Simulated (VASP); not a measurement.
Write the native input for VASP 6.6.1 that does the following.

* Task: single point
* Functional: PBEsol
* Potentials or basis: VASP PAW PBE potentials, release 64 (Cs_sv, Pb_d, Cl)
* Cutoff: 520 eV
* k mesh: 6 × 6 × 6
* Occupations: gaussian, width 0.05 eV
* Spin: no spin polarisation
* Dipole correction: no
* Further INCAR settings: ALGO = Normal; EDIFF = 1e-07; NBANDS = 30

The structure of CsPbCl3 lies in POSCAR:

```
CsPbCl3
1.0
    3.3772247118      2.6380209835      3.2437951379
   -3.3772247118      2.6380209835      3.2437951379
    0.0000000000     -5.2760419669      3.2437951379
Cs Pb Cl
1 1 3
Direct
    0.5000000000      0.5000000000      0.5000000000
    0.0000000000      0.0000000000      0.0000000000
    0.5000000000      0.0001652038      0.9998347962
    0.0001652038      0.9998347962      0.5000000000
    0.9998347962      0.5000000000      0.0001652038
```

This cell differs from its parent crystal: strain -0.1500 x Voigt [1, -1, 0, 0, 0, 0].

The input as run:

INCAR

```
SYSTEM = CsPbCl3
PREC     = Accurate       ! precision mode
ENCUT    = 520            ! plane-wave cutoff, eV
EDIFF    = 1E-7           ! SCF threshold, eV
ISMEAR   = 0              ! smearing method
SIGMA    = 0.05           ! smearing width, eV
LREAL    = .FALSE.        ! projectors in reciprocal space
LASPH    = .TRUE.         ! aspherical terms in the spheres
NELM     = 60             ! most SCF steps
ALGO     = Normal         ! electronic algorithm
ISIF     = 2              ! what is computed and relaxed
LWAVE    = .FALSE.        ! write WAVECAR
LCHARG   = .TRUE.         ! write CHGCAR
GGA      = PS             ! functional
LELF     = .TRUE.         ! ELF
LVHAR    = .TRUE.       
NBANDS   = 30             ! bands
```

KPOINTS

```
Automatic mesh
0
G
  6 6 6
  0 0 0
```

Potentials or basis: VASP PAW PBE potentials, release 64 (Cs_sv, Pb_d, Cl).

The run is started by

```sh
$ cat potpaw_PBE.64/Cs_sv/POTCAR potpaw_PBE.64/Pb_d/POTCAR potpaw_PBE.64/Cl/POTCAR > POTCAR
$ mpirun -np 1 vasp_std > vasp.out
```

Results of the run:

| Item | Value |
| --- | --- |
| Pressure | 1.6 GPa |
| Band gap on the k mesh | 1.01 eV |

Caveat: the cell differs from its parent crystal (strain -0.1500 x Voigt [1, -1, 0, 0, 0, 0]); the stress differs along the axes, from -1 to 5 GPa; the PAW data sets were made with another functional, which shifts forces and pressure a little; spin-orbit coupling is left out, which moves the levels of the heavy elements.

Wall time 4.3 min on 1 thread of Intel(R) Xeon(R) Platinum 8124M CPU @ 3.00GHz (Skylake/Cascade Lake), on a shared host, peak memory 0.48 GiB.
